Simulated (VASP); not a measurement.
# TiO2 (Imma) in VASP: single point with r2SCAN

Aim: the single point of TiO2 with r2SCAN.

Everything below comes from runs of VASP 6.6.1. Logs are shortened: lines on timing, memory, paths and dates and some standing lists are left out, and cuts for length are marked.

### 1 The cell of the first run

The typed cell holds 6 atoms: a = 5.452 Å, b = 5.452 Å, c = 5.452 Å, α = 139.17°, β = 139.21°, γ = 59.08°.

### 2 Single point, r2SCAN

Input file POSCAR:

```
TiO2
1.0
   -1.9015600000      1.8996680000      4.7430280000
    1.9015600000     -1.8996680000      4.7430280000
    1.9015600000      1.8996680000     -4.7430280000
Ti O
2 4
Direct
   -0.0000941768     -0.0000941768      0.0000000000
    0.7500941768      0.2500941768      0.5000000000
    0.2085413268      0.2085413268      0.0000000000
    0.9585315731      0.4585315731      0.5000000000
    0.5414586732      0.0414586732      0.5000000000
    0.7914684269      0.7914684269      0.0000000000
```

Input file INCAR.step1:

```
SYSTEM = TiO2
ALGO = Normal
EDIFF = 1E-4
ENCUT = 520
GGA = PE
ISMEAR = 0
LASPH = .TRUE.
LCHARG = .FALSE.
LREAL = .FALSE.
LWAVE = .TRUE.
NBANDS = 33
NELM = 60
PREC = Accurate
SIGMA = 0.01
```

Input file INCAR.step2:

```
SYSTEM = TiO2
ALGO = Normal
EDIFF = 1E-6
ENCUT = 520
ISIF = 2
ISMEAR = 0
ISTART = 1
LASPH = .TRUE.
LCHARG = .TRUE.
LELF = .TRUE.
LMIXTAU = .TRUE.
LREAL = .FALSE.
LVHAR = .TRUE.
LWAVE = .FALSE.
METAGGA = R2SCAN
NBANDS = 33
NELM = 60
PREC = Accurate
SIGMA = 0.01
```

Input file KPOINTS:

```
k-points
0
G
  7 7 7
  0 0 0
```

Potentials or basis: VASP PAW PBE potentials, release 64 (Ti_sv, O).

Started as:

```console
$ cat potpaw_PBE.64/Ti_sv/POTCAR potpaw_PBE.64/O/POTCAR > POTCAR
$ cp INCAR.step1 INCAR
$ mpirun -np 1 vasp_std > vasp.out
$ cp INCAR.step2 INCAR
$ mpirun -np 1 vasp_std > vasp.out
```

OUTCAR:

```text
SYSTEM = TiO2
   EDIFF = 1E-6
   ENCUT = 520
   ISIF = 2
   ISMEAR = 0
   ISTART = 1
   LASPH = .TRUE.
   LREAL = .FALSE.
   METAGGA = R2SCAN
   NELM = 60
   PREC = Accurate

 ion  position               nearest neighbor table
   1  1.000  1.000  0.000-   5 1.94   5 1.94   4 1.94   4 1.94   6 1.98   3 1.98
   2  0.750  0.250  0.500-   3 1.94   3 1.94   6 1.94   6 1.94   4 1.98   5 1.98
   3  0.209  0.209  0.000-   2 1.94   2 1.94   1 1.98
   4  0.959  0.459  0.500-   1 1.94   1 1.94   2 1.98
   5  0.541  0.041  0.500-   1 1.94   1 1.94   2 1.98
   6  0.791  0.791  0.000-   2 1.94   2 1.94   1 1.98

  LATTYP: Found a body centered orthorhombic cell.
 ALAT       =     3.7993360000
 B/A-ratio  =     1.0009959635
 C/A-ratio  =     2.4967668035

  Lattice vectors:

 A1 = (  -1.9015600000,  -1.8996680000,   4.7430280000)
 A2 = (   1.9015600000,   1.8996680000,   4.7430280000)
 A3 = (  -1.9015600000,   1.8996680000,  -4.7430280000)

Analysis of symmetry for initial positions (statically):
=====================================================================
 Subroutine PRICEL returns:
 Original cell was already a primitive cell.

 Routine SETGRP: Setting up the symmetry group for a
 body centered orthorhombic supercell.

 Subroutine GETGRP returns: Found  8 space group operations
 (whereof  4 operations were pure point group operations)
 out of a pool of  8 trial point group operations.

The static configuration has the point symmetry C_2v.
 The point group associated with its full space group is D_2h.

Analysis of symmetry for dynamics (positions and initial velocities):
=====================================================================
 Subroutine PRICEL returns:
 Original cell was already a primitive cell.

 Routine SETGRP: Setting up the symmetry group for a
 body centered orthorhombic supercell.

 Subroutine GETGRP returns: Found  8 space group operations
 (whereof  4 operations were pure point group operations)
 out of a pool of  8 trial point group operations.

The dynamic configuration has the point symmetry C_2v.
 The point group associated with its full space group is D_2h.

 Subroutine INISYM returns: Found  8 space group operations
 (whereof  4 operations are pure point group operations),
 and found     1 'primitive' translations

----------------------------------------------------------------------------------------

                                     Primitive cell

  volume of cell :      68.5336

  direct lattice vectors                    reciprocal lattice vectors
    -1.901560000  1.899668000  4.743028000     0.000000000  0.263203886  0.105417889
     1.901560000 -1.899668000  4.743028000     0.262942006  0.000000000  0.105417889
     1.901560000  1.899668000 -4.743028000     0.262942006  0.263203886  0.000000000

  length of vectors
     5.451695475  5.451695475  5.451695475     0.283529923  0.283286833  0.372041374

  position of ions in fractional coordinates (direct lattice)
     0.999905823  0.999905823  0.000000000
     0.750094177  0.250094177  0.500000000
     0.208541327  0.208541327  0.000000000
     0.958531573  0.458531573  0.500000000
     0.541458673  0.041458673  0.500000000
     0.791468427  0.791468427  0.000000000

  ion indices of the primitive-cell ions
   primitive index   ion index
                 1           1
                 2           2
                 3           3
                 4           4
                 5           5
                 6           6

----------------------------------------------------------------------------------------

 KPOINTS: k-points

Automatic generation of k-mesh.
 Grid dimensions read from file:
 generate k-points for:    7    7    7

 Generating k-lattice:

  Cartesian coordinates                     Fractional coordinates (reciprocal lattice)
     0.000000000  0.037600555  0.015059698     0.142857143  0.000000000 -0.000000000
     0.037563144  0.000000000  0.015059698     0.000000000  0.142857143 -0.000000000
     0.037563144  0.037600555  0.000000000     0.000000000  0.000000000  0.142857143

  Length of vectors
     0.040504275  0.040469548  0.053148768

  Shift w.r.t. Gamma in fractional coordinates (k-lattice)
     0.000000000  0.000000000  0.000000000

 Subroutine IBZKPT returns following result:
 ===========================================

 Found     64 irreducible k-points:

 Following reciprocal coordinates:
            Coordinates               Weight
  0.000000  0.000000  0.000000      1.000000
  0.142857  0.000000  0.000000      4.000000
  0.285714  0.000000  0.000000      4.000000
  0.428571  0.000000  0.000000      4.000000
 -0.000000  0.142857  0.000000      4.000000
  0.142857  0.142857  0.000000      8.000000
[... 16 lines left out ...]
 -0.428571  0.428571  0.000000      4.000000
 -0.285714  0.428571  0.000000      8.000000
 [... further k-points ...]
   k-points           NKPTS =     64   k-points in BZ     NKDIM =     64   number of bands    NBANDS=     33
   number of dos      NEDOS =    301   number of ions     NIONS =      6
   total plane-waves  NPLWV =  74088
   dimension x,y,z NGX =    42 NGY =   42 NGZ =   42
   dimension x,y,z NGXF=    84 NGYF=   84 NGZF=   84
   ions per type =               2   4
   NGX,Y,Z   is equivalent  to a cutoff of  12.81, 12.81, 12.81 a.u.
   NGXF,Y,Z  is equivalent  to a cutoff of  25.62, 25.62, 25.62 a.u.
 SYSTEM =  TiO2
   PREC   = accura    normal or accurate (medium, high low for compatibility)
   ISTART =      1    job   : 0-new  1-cont  2-samecut
   ICHARG =      0    charge: 1-file 2-atom 10-const
   ISPIN  =      1    spin polarized calculation?
   LNONCOLLINEAR =      F non collinear calculations
   LSORBIT =      F    spin-orbit coupling
   LASPH  =      T    aspherical Exc in radial PAW
   ENCUT  =  520.0 eV  38.22 Ry    6.18 a.u.  10.14 10.14 10.14*2*pi/ulx,y,z
   NELM   =     60;   NELMIN=  2; NELMDL=  0     # of ELM steps
   EDIFF  = 0.1E-05   stopping-criterion for ELM
   LREAL  =      F    real-space projection
   EDIFFG = 0.1E-04   stopping-criterion for IOM
   NSW    =      0    number of steps for IOM
   IBRION =     -1    ionic relax: 0-MD 1-quasi-New 2-CG
   NFREE  =      0    steps in history (QN), initial steepest desc. (CG)
   ISIF   =      2    stress and relaxation
   ISYM   =      2    0-nonsym 1-usesym 2-fastsym
   POTIM  = 0.5000    time-step for ionic-motion
   TEBEG  =    0.0;   TEEND  =   0.0 temperature during run
   PSTRESS=    0.0 pullay stress
   NELECT =      48.0000    total number of electrons
   NUPDOWN=      -1.0000    fix difference up-down
   EMIN   =  10.00;   EMAX   =-10.00  energy-range for DOS
   EFERMI =   0.00;   METHOD = LEGACY
   ISMEAR =     0;   SIGMA  =   0.01  broadening in eV -4-tet -1-fermi 0-gaus
   EFERMI_NEDOS =   21; number of points for ismear=-14 and -15
   IALGO  =     38    algorithm
   IMIX   =      4    mixing-type and parameters
     AMIX     =   0.40;   BMIX     =  1.00
     AMIX_MAG =   1.60;   BMIX_MAG =  1.00
  volume/ion in A,a.u.               =      11.42        77.08
  Fermi-wavevector in a.u.,A,eV,Ry     =   1.453854  2.747386 28.758515  2.113691
  Thomas-Fermi vector in A             =   2.571072
   LORBIT       =      0    0 simple, 1 ext, 2 COOP (PROOUT), +10 PAW based schemes
   METAGGA = R2SCAN    functional components
   LHFCALC =     F    Hartree Fock is set to
   AEXX    =    0.0000 exact exchange contribution
   IVDW    =     0    specifies the selected vdW correction
   LEPSILON=     F    determine dielectric tensor
   LRPA    =     F    only Hartree local field effects (RPA)
 non-spin polarized calculation
 Gauss-broadening in eV      SIGMA  =   0.01
  energy-cutoff  :      520.00
  volume of cell :       68.53
 maximum number of plane-waves:      1861
 NGX is ok and might be reduce to    42

 number of electron      47.9999989 magnetization

 Free energy of the ion-electron system (eV)
  ---------------------------------------------------
  ext. energy  EPLUGINS =         0.00000000
  ---------------------------------------------------
  free energy    TOTEN  =       -69.85644756 eV

  energy without entropy =      -69.85644756  energy(sigma->0) =      -69.85644756

 E-fermi :   3.1057     XC(G=0): -11.4380

 val. band max:        3.0045519582   @ k =  -0.4286   0.4286   0.0000
 cond. band min:       5.4909350526   @ k =   0.0000   0.0000   0.0000
 fundamental gap:      2.4863830944
 Fermi energy:         3.1057076220

 k-point     1 :       0.0000    0.0000    0.0000
  band No.  band energies     occupation
      1     -55.6243      2.00000
      2     -55.5631      2.00000
      3     -31.0413      2.00000
      4     -30.7918      2.00000
      5     -30.7913      2.00000
      6     -30.7191      2.00000
[... 25 lines left out ...]
     32       8.5405      0.00000
     33       8.6373      0.00000

 k-point     2 :       0.1429    0.0000    0.0000
  band No.  band energies     occupation
      1     -55.6217      2.00000
      2     -55.5649      2.00000
      3     -31.0362      2.00000
      4     -30.8189      2.00000
      5     -30.7936      2.00000
      6     -30.7297      2.00000
[... 25 lines left out ...]
     32       8.7549      0.00000
     33       9.1111      0.00000

 k-point     3 :       0.2857    0.0000    0.0000
  band No.  band energies     occupation
      1     -55.6149      2.00000
      2     -55.5698      2.00000
      3     -31.0252      2.00000
      4     -30.8771      2.00000
      5     -30.7973      2.00000
      6     -30.7488      2.00000
[... 25 lines left out ...]
     32       9.1373      0.00000
     33       9.6635      0.00000

 k-point     4 :       0.4286    0.0000    0.0000
  band No.  band energies     occupation
      1     -55.6080      2.00000
      2     -55.5751      2.00000
      3     -31.0156      2.00000
      4     -30.9245      2.00000
      5     -30.7998      2.00000
      6     -30.7573      2.00000
[... 25 lines left out ...]
     32       9.3016      0.00000
     33       9.9302      0.00000

 k-point     5 :      -0.0000    0.1429    0.0000
  band No.  band energies     occupation
      1     -55.6217      2.00000
      2     -55.5649      2.00000
      3     -31.0362      2.00000
      4     -30.8192      2.00000
      5     -30.7932      2.00000
      6     -30.7292      2.00000
[... 604 lines left out ...]
 k-point    22 :       0.4286    0.4286    0.0000
  band No.  band energies     occupation
      1     -55.5909      2.00000
      2     -55.5879      2.00000
      3     -31.0017      2.00000
      4     -30.9947      2.00000
      5     -30.8438      2.00000
      6     -30.8358      2.00000
[... 25 lines left out ...]
     32       9.9113      0.00000
     33      10.8750      0.00000

 k-point    23 :      -0.4286    0.4286    0.0000
  band No.  band energies     occupation
      1     -55.5962      2.00000
      2     -55.5826      2.00000
      3     -31.0206      2.00000
      4     -30.9787      2.00000
      5     -30.8467      2.00000
      6     -30.8320      2.00000
[... 25 lines left out ...]
     32      10.1359      0.00000
     33      10.6647      0.00000

 k-point    24 :      -0.2857    0.4286    0.0000
  band No.  band energies     occupation
      1     -55.6029      2.00000
      2     -55.5775      2.00000
      3     -31.0266      2.00000
      4     -30.9455      2.00000
      5     -30.8386      2.00000
      6     -30.8078      2.00000
[... 25 lines left out ...]
     32      10.1536      0.00000
     33      10.5148      0.00000

 [... further k-points ...]

------------------------ aborting loop because EDIFF is reached ----------------------------------------

  FORCE on cell =-STRESS in cart. coord.  units (eV):
  Direction    XX          YY          ZZ          XY          YZ          ZX
  --------------------------------------------------------------------------------------
  -------------------------------------------------------------------------------------
  Total       -0.2292641     -0.1314053      0.6281966      0.0000000      0.0000000      0.0000000
  in kB       -5.3597330     -3.0719927     14.6859735      0.0000000      0.0000000      0.0000000
  external PRESSURE =       2.0847493 kB  Pullay stress =       0.0000000 kB

 VOLUME and BASIS-vectors are now :
 -----------------------------------------------------------------------------
  energy-cutoff  :      520.00
  volume of cell :       68.53
      direct lattice vectors                 reciprocal lattice vectors
    -1.901560000  1.899668000  4.743028000     0.000000000  0.263203886  0.105417889
     1.901560000 -1.899668000  4.743028000     0.262942006  0.000000000  0.105417889
     1.901560000  1.899668000 -4.743028000     0.262942006  0.263203886  0.000000000

 POSITION                                       TOTAL-FORCE (eV/Angst)
 -----------------------------------------------------------------------------------
      0.00000      0.00000      9.48516        -0.000000      0.000000     -0.000157
     -0.00000      1.89967      2.37241        -0.000000      0.000000      0.000157
      0.00000      0.00000      1.97823         0.000000     -0.000000      0.030954
      0.00000      1.89967      4.34966        -0.000000     -0.000000      0.030657
      0.00000      1.89967      0.39328         0.000000      0.000000     -0.030954
      0.00000      0.00000      7.50791         0.000000      0.000000     -0.030657
 -----------------------------------------------------------------------------------
    total drift:                               -0.000000      0.000000      0.000000

  FREE ENERGIE OF THE ION-ELECTRON SYSTEM (eV)
  ---------------------------------------------------
  free  energy   TOTEN  =       -69.8564475615 eV

  energy  without entropy=      -69.8564475615  energy(sigma->0) =      -69.85644756
```

Wall time 18 min (1 thread of Intel Xeon Platinum 8259CL at 2.50GHz (Skylake/Cascade Lake), shared host); peak memory 0.34 GiB.

What came out:

| Property | Result |
| --- | --- |
| Free energy | -69.8564 eV |
| Pressure | 0.2 GPa |
| Largest force | 0.031 eV/Å |
| Band gap on the k mesh | 2.49 eV (least direct gap 2.86 eV) |

Forces on the atoms (eV/Å):
```
Ti   0.000  0.000  0.000
Ti   0.000  0.000  0.000
O    0.000  0.000  0.031
O    0.000  0.000  0.031
O    0.000  0.000 -0.031
O    0.000  0.000 -0.031
```

Caveat: the PAW data sets were made with another functional, which shifts forces and pressure a little. A k mesh can miss the band edges.
